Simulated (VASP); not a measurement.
# ScF3 in VASP: notebook

Runs on ScF3. Level: LDA. Tasks: single point.

Everything below comes from runs of VASP 6.6.1. Logs are shortened: lines on timing, memory, paths and dates and some standing lists are left out, and cuts for length are marked.

## Step 1: The cell of the first run

Symmetry: P4/mmm, No. 123, tetragonal system. The conventional cell has a = 3.912 Å, b = 3.912 Å, c = 4.012 Å, α = 90.00°, β = 90.00°, γ = 90.00°. Within 2.6 Å of Sc (site symmetry 4/mmm) lie 6 F at 1.96 to 2.01 Å. Within 2.6 Å of F (site symmetry mmm) lie 2 Sc at 1.96 Å. Within 2.9 Å of F (site symmetry 4/mmm) lie 2 Sc at 2.01 Å and 8 F at 2.80 Å.

## Step 2: Single point, LDA (strain -0.025 along x and y, +0.000 along z)

The input, INCAR:

```
PREC = Accurate
ENCUT = 600
EDIFF = 1E-6
ISMEAR = 0
SIGMA = 0.05
LREAL = F
LASPH = T
NELM = 120
ALGO = Normal
ISIF = 2
LWAVE = F
LCHARG = F
NBANDS = 24
GGA_COMPAT = F
```

The input, KPOINTS:

```
Automatic mesh
0
Gamma
  6 6 6
```

The input, POSCAR:

```
ScF3
1.0
    3.9121387500      0.0000000000      0.0000000000
    0.0000000000      3.9121387500      0.0000000000
    0.0000000000      0.0000000000      4.0124500000
Sc F
1 3
Direct
    0.0000000000      0.0000000000      0.0000000000
    0.5000000000      0.0000000000      0.0000000000
    0.0000000000      0.5000000000      0.0000000000
    0.0000000000      0.0000000000      0.5000000000
```

Potentials or basis: VASP PAW LDA potentials, release 64 (Sc_sv, F).

Command:

```sh
cat potpaw_LDA.64/Sc_sv/POTCAR potpaw_LDA.64/F/POTCAR > POTCAR
mpirun -np 1 vasp_std > vasp.out
```

OUTCAR:

```text
PREC = Accurate
   ENCUT = 600
   EDIFF = 1E-6
   ISMEAR = 0
   LREAL = F
   LASPH = T
   NELM = 120
   ISIF = 2

 ion  position               nearest neighbor table
   1  0.000  0.000  0.000-   2 1.96   3 1.96   3 1.96   2 1.96   4 2.01   4 2.01
   2  0.500  0.000  0.000-   1 1.96   1 1.96
   3  0.000  0.500  0.000-   1 1.96   1 1.96
   4  0.000  0.000  0.500-   1 2.01   1 2.01

  LATTYP: Found a simple tetragonal cell.
 ALAT       =     3.9121387500
 C/A-ratio  =     1.0256410256

  Lattice vectors:

 A1 = (   3.9121387500,   0.0000000000,   0.0000000000)
 A2 = (   0.0000000000,   3.9121387500,   0.0000000000)
 A3 = (   0.0000000000,   0.0000000000,   4.0124500000)

Analysis of symmetry for initial positions (statically):
=====================================================================
 Subroutine PRICEL returns:
 Original cell was already a primitive cell.

 Routine SETGRP: Setting up the symmetry group for a
 simple tetragonal supercell.

 Subroutine GETGRP returns: Found 16 space group operations
 (whereof 16 operations were pure point group operations)
 out of a pool of 16 trial point group operations.

The static configuration has the point symmetry D_4h.

Analysis of symmetry for dynamics (positions and initial velocities):
=====================================================================
 Subroutine PRICEL returns:
 Original cell was already a primitive cell.

 Routine SETGRP: Setting up the symmetry group for a
 simple tetragonal supercell.

 Subroutine GETGRP returns: Found 16 space group operations
 (whereof 16 operations were pure point group operations)
 out of a pool of 16 trial point group operations.

The dynamic configuration has the point symmetry D_4h.

 Subroutine INISYM returns: Found 16 space group operations
 (whereof 16 operations are pure point group operations),
 and found     1 'primitive' translations

----------------------------------------------------------------------------------------

                                     Primitive cell

  volume of cell :      61.4099

  direct lattice vectors                    reciprocal lattice vectors
     3.912138750  0.000000000  0.000000000     0.255614656  0.000000000  0.000000000
     0.000000000  3.912138750  0.000000000     0.000000000  0.255614656  0.000000000
     0.000000000  0.000000000  4.012450000     0.000000000  0.000000000  0.249224289

  length of vectors
     3.912138750  3.912138750  4.012450000     0.255614656  0.255614656  0.249224289

  position of ions in fractional coordinates (direct lattice)
     0.000000000  0.000000000  0.000000000
     0.500000000  0.000000000  0.000000000
     0.000000000  0.500000000  0.000000000
     0.000000000  0.000000000  0.500000000

  ion indices of the primitive-cell ions
   primitive index   ion index
                 1           1
                 2           2
                 3           3
                 4           4

----------------------------------------------------------------------------------------

 KPOINTS: Automatic mesh

Automatic generation of k-mesh.
 Grid dimensions read from file:
 generate k-points for:    6    6    6

 Generating k-lattice:

  Cartesian coordinates                     Fractional coordinates (reciprocal lattice)
     0.042602443  0.000000000  0.000000000     0.166666667  0.000000000  0.000000000
     0.000000000  0.042602443  0.000000000     0.000000000  0.166666667  0.000000000
     0.000000000  0.000000000  0.041537382     0.000000000  0.000000000  0.166666667

  Length of vectors
     0.042602443  0.042602443  0.041537382

  Shift w.r.t. Gamma in fractional coordinates (k-lattice)
     0.000000000  0.000000000  0.000000000

 Subroutine IBZKPT returns following result:
 ===========================================

 Found     40 irreducible k-points:

 Following reciprocal coordinates:
            Coordinates               Weight
  0.000000  0.000000  0.000000      1.000000
  0.166667  0.000000  0.000000      4.000000
  0.333333  0.000000  0.000000      4.000000
  0.500000  0.000000  0.000000      2.000000
  0.166667  0.166667  0.000000      4.000000
  0.333333  0.166667  0.000000      8.000000
[... 16 lines left out ...]
  0.333333  0.000000  0.333333      8.000000
  0.500000  0.000000  0.333333      4.000000
 [... further k-points ...]
   k-points           NKPTS =     40   k-points in BZ     NKDIM =     40   number of bands    NBANDS=     24
   number of dos      NEDOS =    301   number of ions     NIONS =      4
   total plane-waves  NPLWV =  32768
   dimension x,y,z NGX =    32 NGY =   32 NGZ =   32
   dimension x,y,z NGXF=    64 NGYF=   64 NGZF=   64
   ions per type =               1   3
   NGX,Y,Z   is equivalent  to a cutoff of  13.60, 13.60, 13.26 a.u.
   NGXF,Y,Z  is equivalent  to a cutoff of  27.20, 27.20, 26.52 a.u.
 SYSTEM =  unknown system
   PREC   = accura    normal or accurate (medium, high low for compatibility)
   ISTART =      0    job   : 0-new  1-cont  2-samecut
   ICHARG =      2    charge: 1-file 2-atom 10-const
   ISPIN  =      1    spin polarized calculation?
   LNONCOLLINEAR =      F non collinear calculations
   LSORBIT =      F    spin-orbit coupling
   LASPH  =      T    aspherical Exc in radial PAW
   ENCUT  =  600.0 eV  44.10 Ry    6.64 a.u.   7.81  7.81  8.01*2*pi/ulx,y,z
   NELM   =    120;   NELMIN=  2; NELMDL= -5     # of ELM steps
   EDIFF  = 0.1E-05   stopping-criterion for ELM
   LREAL  =      F    real-space projection
   EDIFFG = 0.1E-04   stopping-criterion for IOM
   NSW    =      0    number of steps for IOM
   IBRION =     -1    ionic relax: 0-MD 1-quasi-New 2-CG
   NFREE  =      0    steps in history (QN), initial steepest desc. (CG)
   ISIF   =      2    stress and relaxation
   ISYM   =      2    0-nonsym 1-usesym 2-fastsym
   POTIM  = 0.5000    time-step for ionic-motion
   TEBEG  =    0.0;   TEEND  =   0.0 temperature during run
   PSTRESS=    0.0 pullay stress
   NELECT =      32.0000    total number of electrons
   NUPDOWN=      -1.0000    fix difference up-down
   EMIN   =  10.00;   EMAX   =-10.00  energy-range for DOS
   EFERMI =   0.00;   METHOD = LEGACY
   ISMEAR =     0;   SIGMA  =   0.05  broadening in eV -4-tet -1-fermi 0-gaus
   EFERMI_NEDOS =   21; number of points for ismear=-14 and -15
   IALGO  =     38    algorithm
   IMIX   =      4    mixing-type and parameters
     AMIX     =   0.40;   BMIX     =  1.00
     AMIX_MAG =   1.60;   BMIX_MAG =  1.00
  volume/ion in A,a.u.               =      15.35       103.60
  Fermi-wavevector in a.u.,A,eV,Ry     =   1.317383  2.489493 23.612890  1.735498
  Thomas-Fermi vector in A             =   2.447428
   LORBIT       =      0    0 simple, 1 ext, 2 COOP (PROOUT), +10 PAW based schemes
   GGA     = CA    functional components
   LHFCALC =     F    Hartree Fock is set to
   AEXX    =    0.0000 exact exchange contribution
   IVDW    =     0    specifies the selected vdW correction
   LEPSILON=     F    determine dielectric tensor
   LRPA    =     F    only Hartree local field effects (RPA)
 non-spin polarized calculation
 Gauss-broadening in eV      SIGMA  =   0.05
  energy-cutoff  :      600.00
  volume of cell :       61.41
 maximum number of plane-waves:      2066
 NGX is ok and might be reduce to    32

 number of electron      31.9999985 magnetization

 Free energy of the ion-electron system (eV)
  ---------------------------------------------------
  ext. energy  EPLUGINS =         0.00000000
  ---------------------------------------------------
  free energy    TOTEN  =       -29.55010229 eV

  energy without entropy =      -29.55010229  energy(sigma->0) =      -29.55010229

 E-fermi :  -3.1990     XC(G=0):  -9.1007

 val. band max:       -3.5798892080   @ k =   0.5000   0.5000   0.5000
 cond. band min:       2.8003775918   @ k =   0.0000   0.0000   0.0000
 fundamental gap:      6.3802667999
 Fermi energy:        -3.1990049395

 k-point     1 :       0.0000    0.0000    0.0000
  band No.  band energies     occupation
      1     -48.5655      2.00000
      2     -27.6829      2.00000
      3     -27.6829      2.00000
      4     -27.6043      2.00000
      5     -23.4600      2.00000
      6     -23.2332      2.00000
[... 16 lines left out ...]
     23      12.3877      0.00000
     24      12.5233      0.00000

 k-point     2 :       0.1667    0.0000    0.0000
  band No.  band energies     occupation
      1     -48.5635      2.00000
      2     -27.8642      2.00000
      3     -27.6812      2.00000
      4     -27.6026      2.00000
      5     -23.3759      2.00000
      6     -23.0127      2.00000
[... 16 lines left out ...]
     23      11.0908      0.00000
     24      12.7021      0.00000

 k-point     3 :       0.3333    0.0000    0.0000
  band No.  band energies     occupation
      1     -48.5595      2.00000
      2     -28.1744      2.00000
      3     -27.6778      2.00000
      4     -27.5991      2.00000
      5     -23.3479      2.00000
      6     -22.9104      2.00000
[... 16 lines left out ...]
     23       9.3035      0.00000
     24      13.3539      0.00000

 k-point     4 :       0.5000    0.0000    0.0000
  band No.  band energies     occupation
      1     -48.5575      2.00000
      2     -28.3106      2.00000
      3     -27.6761      2.00000
      4     -27.5974      2.00000
      5     -23.3423      2.00000
      6     -22.9058      2.00000
[... 16 lines left out ...]
     23       8.3457      0.00000
     24      13.7369      0.00000

 k-point     5 :       0.1667    0.1667    0.0000
  band No.  band energies     occupation
      1     -48.5615      2.00000
      2     -27.8646      2.00000
      3     -27.8601      2.00000
      4     -27.6008      2.00000
      5     -23.1390      2.00000
      6     -22.9301      2.00000
[... 451 lines left out ...]
 k-point    22 :       0.1667    0.0000    0.3333
  band No.  band energies     occupation
      1     -48.5595      2.00000
      2     -27.9571      2.00000
      3     -27.8602      2.00000
      4     -27.6777      2.00000
      5     -23.3451      2.00000
      6     -22.9808      2.00000
[... 16 lines left out ...]
     23       9.2698      0.00000
     24      11.9826      0.00000

 k-point    23 :       0.3333    0.0000    0.3333
  band No.  band energies     occupation
      1     -48.5555      2.00000
      2     -28.1699      2.00000
      3     -27.9530      2.00000
      4     -27.6743      2.00000
      5     -23.3230      2.00000
      6     -22.3839      2.00000
[... 16 lines left out ...]
     23       9.7600      0.00000
     24      10.2680      0.00000

 k-point    24 :       0.5000    0.0000    0.3333
  band No.  band energies     occupation
      1     -48.5535      2.00000
      2     -28.3060      2.00000
      3     -27.9509      2.00000
      4     -27.6726      2.00000
      5     -23.3184      2.00000
      6     -22.2179      2.00000
[... 16 lines left out ...]
     23       8.9231      0.00000
     24      10.4832      0.00000

 [... further k-points ...]

------------------------ aborting loop because EDIFF is reached ----------------------------------------

  FORCE on cell =-STRESS in cart. coord.  units (eV):
  Direction    XX          YY          ZZ          XY          YZ          ZX
  --------------------------------------------------------------------------------------
  -------------------------------------------------------------------------------------
  Total        2.1434515      2.1434515     -0.5946370      0.0000000     -0.0000000      0.0000000
  in kB       55.9224391     55.9224391    -15.5140199      0.0000000     -0.0000000      0.0000000
  external PRESSURE =      32.1102861 kB  Pullay stress =       0.0000000 kB

 VOLUME and BASIS-vectors are now :
 -----------------------------------------------------------------------------
  energy-cutoff  :      600.00
  volume of cell :       61.41
      direct lattice vectors                 reciprocal lattice vectors
     3.912138750  0.000000000  0.000000000     0.255614656  0.000000000  0.000000000
     0.000000000  3.912138750  0.000000000     0.000000000  0.255614656  0.000000000
     0.000000000  0.000000000  4.012450000     0.000000000  0.000000000  0.249224289

 POSITION                                       TOTAL-FORCE (eV/Angst)
 -----------------------------------------------------------------------------------
      0.00000      0.00000      0.00000         0.000000      0.000000      0.000000
      1.95607      0.00000      0.00000         0.000000      0.000000      0.000000
      0.00000      1.95607      0.00000         0.000000      0.000000      0.000000
      0.00000      0.00000      2.00623         0.000000      0.000000      0.000000
 -----------------------------------------------------------------------------------
    total drift:                                0.000000      0.000000     -0.000000

  FREE ENERGIE OF THE ION-ELECTRON SYSTEM (eV)
  ---------------------------------------------------
  free  energy   TOTEN  =       -29.5501022852 eV

  energy  without entropy=      -29.5501022852  energy(sigma->0) =      -29.55010229
```

Wall time 76 s (1 thread of Intel Xeon 8481C, shared host); peak memory 0.19 GiB.

Results:

```
Free energy            : -29.5501 eV
Pressure               : 3.2 GPa
Band gap on the k mesh : 6.38 eV (least direct gap 6.86 eV)
```

Levels at points of the mesh, in eV from the valence-band top:
```
           k point  band 13  band 14  band 15  band 16  band 17  band 18  band 19  band 20
(0.00, 0.00, 0.00)    -0.72    -0.57    -0.48    -0.48     6.38     6.39     6.39     7.65
(0.50, 0.00, 0.00)    -1.41    -0.74    -0.63    -0.46     6.45     7.45     7.47     8.36
(0.50, 0.50, 0.00)    -1.16    -0.88    -0.88    -0.14     7.51     7.51     8.24     8.99
(0.00, 0.00, 0.50)    -1.06    -0.92    -0.70    -0.70     6.42     7.32     7.32     8.50
(0.50, 0.00, 0.50)    -1.21    -1.19    -1.03    -0.01     7.37     7.49     8.13     9.19
(0.50, 0.50, 0.50)    -2.47    -0.13     0.00     0.00     8.19     8.19     8.29    11.21
```

Caveat: the cell differs from its parent crystal (strain -0.025 along x and y, +0.000 along z); the stress differs along the axes, from -2 to 6 GPa. A k mesh can miss the band edges.

## Step 3: Single point, LDA (strain -0.050 along x and y, -0.025 along z)

INCAR is that of step 2.

The input, KPOINTS:

```
regular mesh
0
Gamma
  6 6 6
```

The input, POSCAR:

```
ScF3
1.0
    3.8118275000      0.0000000000      0.0000000000
    0.0000000000      3.8118275000      0.0000000000
    0.0000000000      0.0000000000      3.9121387500
Sc F
1 3
Direct
    0.0000000000      0.0000000000      0.0000000000
    0.5000000000      0.0000000000      0.0000000000
    0.0000000000      0.5000000000      0.0000000000
    0.0000000000      0.0000000000      0.5000000000
```

Potentials or basis: VASP PAW LDA potentials, release 64 (Sc_sv, F).

Command:

```sh
cat potpaw_LDA.64/Sc_sv/POTCAR potpaw_LDA.64/F/POTCAR > POTCAR
mpirun -np 1 vasp_std > vasp.out
```

It took 53 s on 1 thread of Intel Xeon 8481C, shared host; peak memory 0.19 GiB.

The run converged. Its results:

```
Free energy            : -29.2971 eV
Pressure               : 14.3 GPa
Band gap on the k mesh : 6.76 eV (least direct gap 7.26 eV)
```

Stress tensor (GPa, compression positive):
```
17.53  0.00  0.00
 0.00 17.53  0.00
 0.00  0.00  7.92
```

Levels at points of the mesh, in eV from the valence-band top:
| k point | band 14 | band 15 | band 16 | band 17 | band 18 | band 19 |
| --- | --- | --- | --- | --- | --- | --- |
| (0.00, 0.00, 0.00) | -0.53 | -0.50 | -0.50 | 6.76 | 6.77 | 6.77 |
| (0.50, 0.00, 0.00) | -0.85 | -0.61 | -0.49 | 6.83 | 8.01 | 8.02 |
| (0.50, 0.50, 0.00) | -1.00 | -1.00 | -0.13 | 8.08 | 8.08 | 8.91 |
| (0.00, 0.00, 0.50) | -1.02 | -0.69 | -0.69 | 6.80 | 7.85 | 7.85 |
| (0.50, 0.00, 0.50) | -1.17 | -1.15 | -0.01 | 7.91 | 8.05 | 8.78 |
| (0.50, 0.50, 0.50) | -0.13 | 0.00 | 0.00 | 8.87 | 8.87 | 8.98 |

Caveat: the cell differs from its parent crystal (strain -0.050 along x and y, -0.025 along z); the stress differs along the axes, from 8 to 18 GPa.

## Step 4: Single point, LDA (strain -0.050 along x and y, -0.050 along z)

The input, INCAR:

```
SYSTEM = ScF3
ALGO = Normal
EDIFF = 1E-6
ENCUT = 600
GGA_COMPAT = .FALSE.
ISIF = 2
ISMEAR = 0
LASPH = .TRUE.
LCHARG = .TRUE.
LELF = .TRUE.
LREAL = .FALSE.
LVHAR = .TRUE.
LWAVE = .FALSE.
NBANDS = 24
NELM = 120
PREC = Accurate
SIGMA = 0.05
```

The input, KPOINTS:

```
k-points
0
G
  6 6 6
  0 0 0
```

POSCAR, as its differences from that of step 3:

```diff
@@ -4,3 +4,3 @@
     0.0000000000      3.8118275000      0.0000000000
-    0.0000000000      0.0000000000      3.9121387500
+    0.0000000000      0.0000000000      3.8118275000
 Sc F
```

Command:

```sh
cat potpaw_LDA.64/Sc_sv/POTCAR potpaw_LDA.64/F/POTCAR > POTCAR
mpirun -np 1 vasp_std > vasp.out
```

Wall time 21 s (1 thread of Intel Xeon 8481C, shared host); peak memory 0.16 GiB.

The run converged. Its results:

| Property | Result |
| --- | --- |
| Free energy | -29.1742 eV |
| Pressure | 18.6 GPa |
| Band gap on the k mesh | 6.94 eV (least direct gap 7.43 eV) |

Levels at points of the mesh, in eV from the valence-band top:
| k point | band 14 | band 15 | band 16 | band 17 | band 18 | band 19 |
| --- | --- | --- | --- | --- | --- | --- |
| (0.00, 0.00, 0.00) | -0.49 | -0.49 | -0.49 | 6.94 | 6.94 | 6.94 |
| (0.50, 0.00, 0.00) | -0.92 | -0.55 | -0.55 | 7.00 | 8.19 | 8.19 |
| (0.50, 0.50, 0.00) | -1.21 | -1.01 | -0.01 | 8.25 | 8.25 | 9.09 |
| (0.50, 0.50, 0.50) | 0.00 | 0.00 | 0.00 | 9.18 | 9.18 | 9.18 |

Caveat: the cell differs from its parent crystal (strain -0.050 along x and y, -0.050 along z); the cell stands under pressure.

## Step 5: Single point, LDA (strain -0.025 along x and y, -0.050 along z)

The input, INCAR:

```
  PREC = Accurate
  ENCUT = 600
  EDIFF = 1E-6
  ISMEAR = 0
  SIGMA = 0.05
  LREAL = False
  LASPH = True
  NELM = 120
  ALGO = Normal
  ISIF = 2
  LWAVE = False
  LCHARG = False
  NBANDS = 24
  GGA_COMPAT = False
```

The input, KPOINTS:

```
Automatic mesh
0
Gamma
  6 6 6
```

POSCAR, as its differences from that of step 4:

```diff
@@ -2,4 +2,4 @@
 1.0
-    3.8118275000      0.0000000000      0.0000000000
-    0.0000000000      3.8118275000      0.0000000000
+    3.9121387500      0.0000000000      0.0000000000
+    0.0000000000      3.9121387500      0.0000000000
     0.0000000000      0.0000000000      3.8118275000
```

Command:

```sh
cat potpaw_LDA.64/Sc_sv/POTCAR potpaw_LDA.64/F/POTCAR > POTCAR
mpirun -np 1 vasp_std > vasp.out
```

Run time: 36 s. Hardware: 1 thread of Intel Xeon 8481C, shared host; peak memory 0.19 GiB.

The run converged. Its results:

```yaml
Free_energy: -29.4140 eV
Pressure: 10.2 GPa
Band_gap_on_the_k_mesh: 6.61 eV (least direct gap 7.16 eV)
```

Stress tensor (GPa, compression positive):
```
 7.10  0.00  0.00
 0.00  7.10  0.00
 0.00  0.00 16.44
```

Levels at points of the mesh, in eV from the valence-band top:
```
           k point  band 14  band 15  band 16  band 17  band 18  band 19
(0.00, 0.00, 0.00)    -0.60    -0.56    -0.56     6.61     6.61     6.62
(0.50, 0.00, 0.00)    -0.93    -0.73    -0.61     6.65     7.68     7.70
(0.50, 0.50, 0.00)    -1.29    -1.28    -0.01     7.73     7.73     8.49
(0.00, 0.00, 0.50)    -0.84    -0.56    -0.56     6.68     7.85     7.85
(0.50, 0.00, 0.50)    -1.11    -1.08    -0.12     7.76     7.90     8.61
(0.50, 0.50, 0.50)    -0.11    -0.11     0.00     8.56     8.68     8.68
```

Caveat: the cell differs from its parent crystal (strain -0.025 along x and y, -0.050 along z); the stress differs along the axes, from 7 to 16 GPa.

## Step 6: Summary

```tsv
cell	gap on the mesh (eV)	pressure (GPa)
a = 3.912, b = 3.912, c = 4.012 Å, 4 atoms	6.38	3.2
a = 3.812, b = 3.812, c = 3.912 Å, 4 atoms	6.76	14.3
a = 3.812 Å, 4 atoms	6.94	18.6
a = 3.912, b = 3.912, c = 3.812 Å, 4 atoms	6.61	10.2
```

Alike in all rows: task single point; level LDA; potentials or basis VASP PAW LDA potentials, release 64 (Sc_sv, F); no spin polarisation; k mesh 6 × 6 × 6; cutoff (eV) 600; smearing gaussian 0.05 eV.

Caveats: the stress differs along the axes, from -2 to 6 GPa (at least some runs); the stress differs along the axes, from 8 to 18 GPa (at least some runs); the cell stands under pressure (at least some runs); the stress differs along the axes, from 7 to 16 GPa (at least some runs).

Absolute energies hang on the potentials; compare differences alone.
